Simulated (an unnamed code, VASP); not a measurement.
Zr3TiC4 in VASP and in the unnamed code

```
CELL_PARAMETERS angstrom
3.27963 0.00000 0.00000
0.00000 3.27963 0.00000
0.00000 0.00000 9.23298
ATOMIC_POSITIONS crystal
Zr 0.00000 0.00000 0.74287
Zr 0.50000 0.50000 0.00000
Zr 0.00000 0.00000 0.25713
Ti 0.50000 0.50000 0.50000
C 0.00000 0.00000 0.00000
C 0.50000 0.50000 0.25964
C 0.00000 0.00000 0.50000
C 0.50000 0.50000 0.74036
```

Alike in both runs: functional PBE; k mesh 12 × 12 × 4; occupations gaussian, width 0.1 eV; no spin polarisation.

The unnamed code relaxed the structure, and its values are those at the end. VASP's run is a single point on that final structure, the one shown.

|  | VASP | unnamed code |
| --- | --- | --- |
| version | VASP 6.6.1 | unnamed code |
| potentials or method | VASP PAW PBE potentials, release 64 (Zr_sv, Ti_sv, C) | scalar-relativistic, plane waves, PAW |
| plane-wave cutoff (eV) | 600 | 420 |
| valence electrons in the cell | 64 | 64 |

The unnamed code gave:

| Property | Result |
| --- | --- |
| gap on the k mesh at the Fermi level (eV) | none |
| pressure (GPa) | 0.0 |

Question: What did VASP give for the same quantities?

Answer: gap on the k mesh at the Fermi level (eV): none; pressure (GPa): 0.2.

A gap of «none» marks a metal or a gap that the smearing closes. With one functional, cell and mesh, what is left measures potentials, basis and numerics.

Time and hardware:

- unnamed code: 57 s of wall time on 1 thread of an Arm Neoverse V2, started by `dft run input.yaml --threads 1 --pin off --max-ram 2560MiB --backend cpu --events-out ev --progress --plain --runs-dir out`.

Each run was timed once on a host shared with other jobs, which can slow it. The unnamed code's time covers its whole relaxation, of 4 steps. The unnamed code was a development build. These times show the scale of the cost.
